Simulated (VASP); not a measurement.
# AgAu (P-6m2) in VASP: relaxation of volume and atoms at fixed shape with LDA

Aim: the relaxation of volume and atoms at fixed shape of AgAu with LDA.

Program: VASP 6.6.1. These are calculated values, not measurements. Logs are shortened: lines on timing, memory, paths and dates and some standing lists are left out, and cuts for length are marked.

## 1. The cell of the first run

Symmetry: P-6m2, No. 187, hexagonal system. The conventional cell has a = 2.935 Å, b = 2.935 Å, c = 4.697 Å, α = 90.00°, β = 90.00°, γ = 120.00°. Ag (site symmetry -6m2) has 6 Au at 2.90 Å and 6 Ag at 2.94 Å within 3.8 Å. Au (site symmetry -6m2) has 6 Ag at 2.90 Å and 6 Au at 2.94 Å within 3.8 Å.

## 2. Relaxation of volume and atoms at fixed shape, LDA

File INCAR:

```
SYSTEM = AgAu
PREC = Accurate
ENCUT = 500
EDIFF = 1E-7
ISMEAR = 1
SIGMA = 0.05
LREAL = .FALSE.
LASPH = .TRUE.
NELM = 120
ALGO = Normal
ISIF = 8
LWAVE = .FALSE.
LCHARG = .FALSE.
GGA = CA
IBRION = 2
NSW = 60
EDIFFG = -0.02
GGA_COMPAT = .FALSE.
NELMIN = 4
```

File KPOINTS:

```
Automatic mesh
0
G
  10 10 6
  0 0 0
```

File POSCAR:

```
AgAu
1.0
    2.9351670000      0.0000000000      0.0000000000
   -1.4675830000      2.5419290000      0.0000000000
    0.0000000000      0.0000000000      4.6969050000
Ag Au
1 1
Direct
    0.0000000000      0.0000000000      0.5000000000
    0.6666666667      0.3333333333      0.0000000000
```

Potentials or basis: VASP PAW LDA potentials, release 64 (Ag, Au).

Run with:

```console
$ cat potpaw_LDA.64/Ag/POTCAR potpaw_LDA.64/Au/POTCAR > POTCAR
$ mpirun -np 1 vasp_std > vasp.out
```

OUTCAR:

```text
SYSTEM = AgAu
   PREC = Accurate
   ENCUT = 500
   EDIFF = 1E-7
   ISMEAR = 1
   LREAL = .FALSE.
   LASPH = .TRUE.
   NELM = 120
   ISIF = 8
   GGA = CA
   IBRION = 2
   NSW = 60
   EDIFFG = -0.02
   NELMIN = 4

 ion  position               nearest neighbor table
   1  0.000  0.000  0.500-   2 2.90   2 2.90   2 2.90   2 2.90   2 2.90   2 2.90
   2  0.667  0.333  0.000-   1 2.90   1 2.90   1 2.90   1 2.90   1 2.90   1 2.90

  LATTYP: Found a hexagonal cell.
 ALAT       =     2.9351670000
 C/A-ratio  =     1.6002172960

  Lattice vectors:

 A1 = (   2.9351670000,   0.0000000000,   0.0000000000)
 A2 = (  -1.4675830000,   2.5419290000,   0.0000000000)
 A3 = (   0.0000000000,   0.0000000000,   4.6969050000)

Analysis of symmetry for initial positions (statically):
=====================================================================
 Subroutine PRICEL returns:
 Original cell was already a primitive cell.

 Routine SETGRP: Setting up the symmetry group for a
 hexagonal supercell.

 Subroutine GETGRP returns: Found 12 space group operations
 (whereof 12 operations were pure point group operations)
 out of a pool of 24 trial point group operations.

The static configuration has the point symmetry D_3h.

Analysis of symmetry for dynamics (positions and initial velocities):
=====================================================================
 Subroutine PRICEL returns:
 Original cell was already a primitive cell.

 Routine SETGRP: Setting up the symmetry group for a
 hexagonal supercell.

 Subroutine GETGRP returns: Found 12 space group operations
 (whereof 12 operations were pure point group operations)
 out of a pool of 24 trial point group operations.

The dynamic configuration has the point symmetry D_3h.

 Subroutine INISYM returns: Found 12 space group operations
 (whereof 12 operations are pure point group operations),
 and found     1 'primitive' translations

----------------------------------------------------------------------------------------

                                     Primitive cell

  volume of cell :      35.0435

  direct lattice vectors                    reciprocal lattice vectors
     2.935167000  0.000000000  0.000000000     0.340696117  0.196700942  0.000000000
    -1.467583000  2.541929000  0.000000000     0.000000000  0.393402019  0.000000000
     0.000000000  0.000000000  4.696905000     0.000000000  0.000000000  0.212906158

  length of vectors
     2.935167000  2.935166589  4.696905000     0.393401964  0.393402019  0.212906158

  position of ions in fractional coordinates (direct lattice)
     0.000000000  0.000000000  0.500000000
     0.666666667  0.333333333  0.000000000

  ion indices of the primitive-cell ions
   primitive index   ion index
                 1           1
                 2           2

----------------------------------------------------------------------------------------

 KPOINTS: Automatic mesh

Automatic generation of k-mesh.
 Grid dimensions read from file:
 generate k-points for:   10   10    6

 Generating k-lattice:

  Cartesian coordinates                     Fractional coordinates (reciprocal lattice)
     0.034069612  0.019670094  0.000000000     0.100000000 -0.000000000  0.000000000
     0.000000000  0.039340202  0.000000000     0.000000000  0.100000000  0.000000000
     0.000000000  0.000000000  0.035484360     0.000000000  0.000000000  0.166666667

  Length of vectors
     0.039340196  0.039340202  0.035484360

  Shift w.r.t. Gamma in fractional coordinates (k-lattice)
     0.000000000  0.000000000  0.000000000

 Subroutine IBZKPT returns following result:
 ===========================================

 Found     56 irreducible k-points:

 Following reciprocal coordinates:
            Coordinates               Weight
  0.000000  0.000000  0.000000      1.000000
  0.100000  0.000000  0.000000      6.000000
  0.200000  0.000000  0.000000      6.000000
  0.300000  0.000000  0.000000      6.000000
  0.400000 -0.000000  0.000000      6.000000
  0.500000  0.000000  0.000000      3.000000
[... 16 lines left out ...]
  0.300000  0.100000  0.166667     24.000000
  0.400000  0.100000  0.166667     24.000000
 [... further k-points ...]
   k-points           NKPTS =     56   k-points in BZ     NKDIM =     56   number of bands    NBANDS=     15
   number of dos      NEDOS =    301   number of ions     NIONS =      2
   total plane-waves  NPLWV =  20736
   dimension x,y,z NGX =    24 NGY =   24 NGZ =   36
   dimension x,y,z NGXF=    48 NGYF=   48 NGZF=   72
   ions per type =               1   1
   NGX,Y,Z   is equivalent  to a cutoff of  13.59, 13.59, 12.74 a.u.
   NGXF,Y,Z  is equivalent  to a cutoff of  27.19, 27.19, 25.48 a.u.
 SYSTEM =  AgAu
   PREC   = accura    normal or accurate (medium, high low for compatibility)
   ISTART =      0    job   : 0-new  1-cont  2-samecut
   ICHARG =      2    charge: 1-file 2-atom 10-const
   ISPIN  =      1    spin polarized calculation?
   LNONCOLLINEAR =      F non collinear calculations
   LSORBIT =      F    spin-orbit coupling
   LASPH  =      T    aspherical Exc in radial PAW
   ENCUT  =  500.0 eV  36.75 Ry    6.06 a.u.   5.35  5.35  8.56*2*pi/ulx,y,z
   NELM   =    120;   NELMIN=  4; NELMDL= -5     # of ELM steps
   EDIFF  = 0.1E-06   stopping-criterion for ELM
   LREAL  =      F    real-space projection
   EDIFFG = -.2E-01   stopping-criterion for IOM
   NSW    =     60    number of steps for IOM
   IBRION =      2    ionic relax: 0-MD 1-quasi-New 2-CG
   NFREE  =      1    steps in history (QN), initial steepest desc. (CG)
   ISIF   =      8    stress and relaxation
   ISYM   =      2    0-nonsym 1-usesym 2-fastsym
   POTIM  = 0.5000    time-step for ionic-motion
   TEBEG  =    0.0;   TEEND  =   0.0 temperature during run
   PSTRESS=    0.0 pullay stress
   NELECT =      22.0000    total number of electrons
   NUPDOWN=      -1.0000    fix difference up-down
   EMIN   =  10.00;   EMAX   =-10.00  energy-range for DOS
   EFERMI =   0.00;   METHOD = LEGACY
   ISMEAR =     1;   SIGMA  =   0.05  broadening in eV -4-tet -1-fermi 0-gaus
   EFERMI_NEDOS =   21; number of points for ismear=-14 and -15
   IALGO  =     38    algorithm
   IMIX   =      4    mixing-type and parameters
     AMIX     =   0.40;   BMIX     =  1.00
     AMIX_MAG =   1.60;   BMIX_MAG =  1.00
  volume/ion in A,a.u.               =      17.52       118.24
  Fermi-wavevector in a.u.,A,eV,Ry     =   1.401780  2.648979 26.735257  1.964986
  Thomas-Fermi vector in A             =   2.524607
   LORBIT       =      0    0 simple, 1 ext, 2 COOP (PROOUT), +10 PAW based schemes
   GGA     = CA    functional components
   LHFCALC =     F    Hartree Fock is set to
   AEXX    =    0.0000 exact exchange contribution
   IVDW    =     0    specifies the selected vdW correction
   LEPSILON=     F    determine dielectric tensor
   LRPA    =     F    only Hartree local field effects (RPA)
 conjugate gradient relaxation of ions
 non-spin polarized calculation
 Methfessel and Paxton  Order N= 1 SIGMA  =   0.05
  energy-cutoff  :      500.00
  volume of cell :       35.04
 maximum number of plane-waves:       911
 NGX is ok and might be reduce to    24

--------------------------------------- Ionic step        1  -------------------------------------------

 number of electron      22.0000006 magnetization

 Free energy of the ion-electron system (eV)
  ---------------------------------------------------
  ext. energy  EPLUGINS =         0.00000000
  ---------------------------------------------------
  free energy    TOTEN  =        -8.20003248 eV

  energy without entropy =       -8.19960639  energy(sigma->0) =       -8.19989045

------------------------ aborting loop because EDIFF is reached ----------------------------------------

  FORCE on cell =-STRESS in cart. coord.  units (eV):
  Direction    XX          YY          ZZ          XY          YZ          ZX
  --------------------------------------------------------------------------------------
  -------------------------------------------------------------------------------------
  Total       -2.1389694     -2.1389691     -1.6676455     -0.0000004     -0.0000000      0.0000000
  in kB      -97.7928609    -97.7928465    -76.2441097     -0.0000192     -0.0000000      0.0000000
  external PRESSURE =     -90.6099390 kB  Pullay stress =       0.0000000 kB

 VOLUME and BASIS-vectors are now :
 -----------------------------------------------------------------------------
  energy-cutoff  :      500.00
  volume of cell :       35.04
      direct lattice vectors                 reciprocal lattice vectors
     2.935167000  0.000000000  0.000000000     0.340696117  0.196700942  0.000000000
    -1.467583000  2.541929000  0.000000000     0.000000000  0.393402019  0.000000000
     0.000000000  0.000000000  4.696905000     0.000000000  0.000000000  0.212906158

 POSITION                                       TOTAL-FORCE (eV/Angst)
 -----------------------------------------------------------------------------------
      0.00000      0.00000      2.34845        -0.000000      0.000000      0.000000
      1.46758      0.84731      0.00000         0.000000     -0.000000      0.000000
 -----------------------------------------------------------------------------------
    total drift:                                0.000001      0.000000      0.000000

  FREE ENERGIE OF THE ION-ELECTRON SYSTEM (eV)
  ---------------------------------------------------
  free  energy   TOTEN  =        -8.2000324806 eV

  energy  without entropy=       -8.1996063916  energy(sigma->0) =       -8.19989045

--------------------------------------- Ionic step        2  -------------------------------------------

 number of electron      22.0000002 magnetization

 E-fermi :  10.5940     XC(G=0): -13.4948

 val. band max:       10.5329288023   @ k =   0.5000   0.0000   0.1667
 cond. band min:      10.6010074839   @ k =   0.4000   0.1000   0.3333
 fundamental gap:      0.0680786816
 Fermi energy:        10.5939798938

 k-point     1 :       0.0000    0.0000    0.0000
  band No.  band energies     occupation
      1       0.5159      2.00000
      2       2.9898      2.00000
      3       5.4715      2.00000
      4       5.4715      2.00000
      5       5.4772      2.00000
      6       5.8926      2.00000
      7       5.8926      2.00000
      8       6.2292      2.00000
      9       6.2292      2.00000
     10       8.0225      2.00000
     11       8.0225      2.00000
     12       9.6903      2.00000
     13      15.0449      0.00000
     14      25.4792      0.00000
     15      28.0153      0.00000
[... 472 lines left out ...]
 POSITION                                       TOTAL-FORCE (eV/Angst)
 -----------------------------------------------------------------------------------
     -0.00000      0.00000      2.29592         0.000000      0.000000      0.000000
      1.43476      0.82836      0.00000        -0.000000     -0.000000      0.000000
 -----------------------------------------------------------------------------------
    total drift:                                0.000001      0.000000      0.000000

  FREE ENERGIE OF THE ION-ELECTRON SYSTEM (eV)
  ---------------------------------------------------
  free  energy   TOTEN  =        -8.2717707493 eV

  energy  without entropy=       -8.2712579983  energy(sigma->0) =       -8.27159983

--------------------------------------- Ionic step        4  -------------------------------------------

 number of electron      21.9999997 magnetization

 Free energy of the ion-electron system (eV)
  ---------------------------------------------------
  ext. energy  EPLUGINS =         0.00000000
  ---------------------------------------------------
  free energy    TOTEN  =        -8.27179679 eV

  energy without entropy =       -8.27126540  energy(sigma->0) =       -8.27161966

 E-fermi :   9.2758     XC(G=0): -13.0301

 val. band max:        9.2505044942   @ k =   0.3000   0.0000   0.3333
 cond. band min:       9.2784911766   @ k =   0.5000   0.0000   0.1667
 fundamental gap:      0.0279866824
 Fermi energy:         9.2757911679

 k-point     1 :       0.0000    0.0000    0.0000
  band No.  band energies     occupation
      1      -0.0418      2.00000
      2       2.3353      2.00000
      3       4.5304      2.00000
      4       4.5304      2.00000
      5       4.5447      2.00000
      6       4.9155      2.00000
      7       4.9155      2.00000
      8       5.1964      2.00000
      9       5.1964      2.00000
     10       6.7864      2.00000
     11       6.7864      2.00000
     12       8.6621      2.00000
     13      13.2392      0.00000
     14      24.1620      0.00000
     15      26.6040      0.00000
[... 436 lines left out ...]
 POSITION                                       TOTAL-FORCE (eV/Angst)
 -----------------------------------------------------------------------------------
      2.86820      0.00000      2.29487        -0.000000      0.000000      0.000000
      1.43410      0.82798      0.00000         0.000000     -0.000000      0.000000
 -----------------------------------------------------------------------------------
    total drift:                                0.000001      0.000000      0.000000

  FREE ENERGIE OF THE ION-ELECTRON SYSTEM (eV)
  ---------------------------------------------------
  free  energy   TOTEN  =        -8.2717967856 eV

  energy  without entropy=       -8.2712654033  energy(sigma->0) =       -8.27161966

 reached required accuracy - stopping structural energy minimisation
```

Run time: 34 s. Hardware: 1 thread of Intel Xeon 8481C, shared host; peak memory 0.17 GiB.

Results:

```yaml
Free_energy: -8.2718 eV
Relaxed_volume: 16.35 Å³/atom
Relaxed_cell: a = 2.868 Å, b = 2.868 Å, c = 4.590 Å, α = 90.00°, β = 90.00°, γ = 120.00°
Space_group_after_relaxing_to_0.1_Å: P-6m2 (No. 187)
Energy_gained_by_relaxing: 35.9 meV/atom
Ionic_steps: 4
Pressure_after_relaxing: 0.0 GPa
Band_gap_on_the_k_mesh: zero (bands 11 and 12 overlap by 5.82 eV)
```

The path:
| step | energy change (eV) | largest force (eV/Å) | pressure (GPa) | volume (Å³) |
| --- | --- | --- | --- | --- |
| 1 | 0.0000 | 0.0000 | -9.06 | 35.04 |
| 2 | 0.0394 | 0.0000 | 15.87 | 30.25 |
| 3 | -0.0717 | 0.0000 | -0.20 | 32.74 |
| 4 | -0.0718 | 0.0000 | 0.02 | 32.70 |

Final structure:
```yaml
crystal:
  lattice:
    - [2.86820, 0.00000, 0.00000]
    - [-1.43410, 2.48393, 0.00000]
    - [0.00000, 0.00000, 4.58974]
  atoms:
    - { symbol: Ag, position: [0.00000, 0.00000, 0.50000] }
    - { symbol: Au, position: [0.66667, 0.33333, 0.00000] }
```

Caveat: spin-orbit coupling is left out, which moves the levels of the heavy elements.

The gap in the log of VASP goes by the Fermi energy; the results here count the filled bands.